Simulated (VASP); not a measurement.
The system is CsBr.

```xyz
2
Lattice="0.0000 4.0918 4.0918 4.0918 0.0000 4.0918 4.0918 4.0918 0.0000" Properties=species:S:1:pos:R:3 pbc="T T T"
Cs    0.0000    0.0000    0.0000
Br    2.0459    2.0459    2.0459
```

Base run:

- Program: VASP 6.6.1
- Functional: r2SCAN
- Potentials or basis: VASP PAW PBE potentials, release 64 (Cs_sv, Br)
- Cutoff: 550 eV
- k mesh: 4 × 4 × 4
- Occupations: methfessel-paxton, width 0.5 eV
- Spin: no spin polarisation

Its results: band gap on the k mesh 4.55 eV (least direct gap 4.73 eV); pressure -0.1 GPa.

Task: The run is repeated on the same cell with these changes: occupations from methfessel-paxton, width 0.5 eV to gaussian, width 0.01 eV; dispersion from none to rVV10. What comes out?

Result: Band gap on the k mesh 4.38 eV (least direct gap 4.57 eV); pressure -0.2 GPa.

Caveats: the structure was generated, so it needn't be the stable form of CsBr; the PAW data sets were made with another functional, which shifts forces and pressure a little; spin-orbit coupling is left out, which moves the levels of the heavy elements.

A k mesh can miss the band edges.

Timing: of two timed runs behind this (inputs of 2 atoms), the shorter needed 98 s of wall time and the longer 4.4 min, on one MPI rank of Intel Xeon Platinum 8375C (Ice Lake). Among them: r2SCAN single point, 98 s. Launch command: `mpirun -np 1 vasp_std > vasp.out`. The hosts were shared with other jobs.
